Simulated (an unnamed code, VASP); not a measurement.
**Cr in VASP and in the unnamed code**

Contents of INCAR:

```
SYSTEM = Cr
PREC     = Accurate       ! precision mode
ENCUT    = 500            ! plane-wave cutoff, eV
EDIFF    = 1E-6           ! SCF threshold, eV
ISMEAR   = -1             ! smearing method
SIGMA    = 0.1            ! smearing width, eV
LREAL    = .FALSE.        ! projectors in reciprocal space
LASPH    = .TRUE.         ! aspherical terms in the spheres
NELM     = 120            ! most SCF steps
ALGO     = Normal         ! electronic algorithm
ISIF     = 2              ! what is computed and relaxed
LWAVE    = .FALSE.        ! write WAVECAR
LCHARG   = .FALSE.        ! write CHGCAR
GGA      = PS             ! functional
NBANDS   = 19             ! bands
GGA_COMPAT= .FALSE.
```

File KPOINTS:

```
regular mesh
0
G
  12 12 12
  0 0 0
```

POSCAR

```
Cr
1.0
    0.0000000000      2.5065700399      2.5065700399
    2.5065700399      0.0000000000      2.5065700399
    2.5065700399      2.5065700399      0.0000000000
Cr
2
Direct
    0.1250000000      0.1250000000      0.1250000000
    0.8750000000      0.8750000000      0.8750000000
```

Input for the unnamed code:

```yaml
crystal:
  lattice:
    - [0.0, 2.5065700399, 2.5065700399]
    - [2.5065700399, 0.0, 2.5065700399]
    - [2.5065700399, 2.5065700399, 0.0]
  atoms:
    - { symbol: Cr, position: [0.125, 0.125, 0.125] }
    - { symbol: Cr, position: [0.875, 0.875, 0.875] }
hamiltonian:
  xc: pbesol
  pseudopotentials:
    kind: paw
    paw:
      Cr: "pseudopotentials/Cr.paw"
basis:
  ecutwfc: 420
  fft_grid_basis: typed
kpoints:
  mp_grid: { grid: [12, 12, 12], shift: [0, 0, 0] }
magnetization:
  spin_polarized: false
scf:
  occupations: { method: fermi_dirac, width: 0.1 }
  lower_state_search: "off"
output:
  stress: true
```

Alike in both runs: task single point; functional PBEsol; k mesh 12 × 12 × 12; occupations fermi-dirac, width 0.1 eV; no spin polarisation.

|  | VASP | unnamed code |
| --- | --- | --- |
| version | VASP 6.6.1 | unnamed code |
| potentials or method | VASP PAW PBE potentials, release 64 (Cr_pv) | plane waves (420 eV) with PAW, scalar-relativistic |
| plane-wave cutoff (eV) | 500 | 420 |
| valence electrons in the cell | 24 | 28 |

```csv
,VASP,unnamed code,unnamed code less VASP
pressure (GPa),0.2,0.0,-0.22
```

VASP's potentials were made for PBE, not for PBEsol, and the unnamed code warns of the same on its side. VASP's potentials hold 24 valence electrons a cell and the unnamed code's 28, so a difference there can come from the potentials and not from the codes.

Time and hardware:

- unnamed code: 0.56 s of wall time on 2 threads of an AMD EPYC 9R45 (Zen 5).

Each run was timed once on a shared host, so it is rough. A run may also have computed things that aren't shown. The unnamed code was a development build. These times show the scale of the cost.
